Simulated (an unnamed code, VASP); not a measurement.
**Two plane-wave programs on ZrRh3**

```
CELL_PARAMETERS angstrom
3.87531 0.00000 0.00000
0.00000 3.87531 0.00000
0.00000 0.00000 3.87531
ATOMIC_POSITIONS crystal
Zr 0.00000 0.00000 0.00000
Rh 0.00000 0.50000 0.50000
Rh 0.50000 0.00000 0.50000
Rh 0.50000 0.50000 0.00000
```

Alike in both runs: task relaxation of cell and atoms; functional LDA; k mesh 12 × 12 × 12; occupations gaussian, width 0.1 eV; no spin polarisation.

```csv
,VASP,unnamed code
version,VASP 6.6.1,unnamed code
potentials or method,"VASP PAW LDA potentials, release 64 (Zr_sv, Rh_pv)","scalar-relativistic, plane waves, PAW"
plane-wave cutoff (eV),600,420
valence electrons in the cell,57,63
```

The unnamed code gave:

- gap on the k mesh at the Fermi level, each at its own relaxed structure (eV): none
- relaxed volume (Å³/atom): 14.56
- relaxed length of the cell vector where the two differ most in proportion (Å): 3.876

Estimate VASP's values.

gap on the k mesh at the Fermi level, each at its own relaxed structure (eV): none; relaxed volume (Å³/atom): 14.60; relaxed length of the cell vector where the two differ most in proportion (Å): 3.880.

LDA's correlation is that of Perdew and Zunger in VASP and of Perdew and Wang (1992) in the unnamed code. A gap of «none» marks a metal or a gap that the smearing closes. VASP's potentials hold 57 valence electrons a cell and the unnamed code's 63, so a difference there can come from the potentials and not from the codes.

Time and hardware:

|  | VASP | unnamed code |
| --- | --- | --- |
| wall time | not given | 29 s |
| run on | 1 core | 1 thread |
| processor | Intel Xeon 6975P-C (Granite Rapids) | Arm Neoverse V2 |
| launch command | `mpirun -np 1 vasp_std > vasp.out` | `dft run input.yaml --threads 1 --pin off --max-ram 3072MiB --backend cpu --events-out ev --progress --plain --runs-dir out` |

Each time is that of a single run on a shared host, so it is rough. The unnamed code's time covers its whole relaxation, of 4 steps. The unnamed code was a development build.
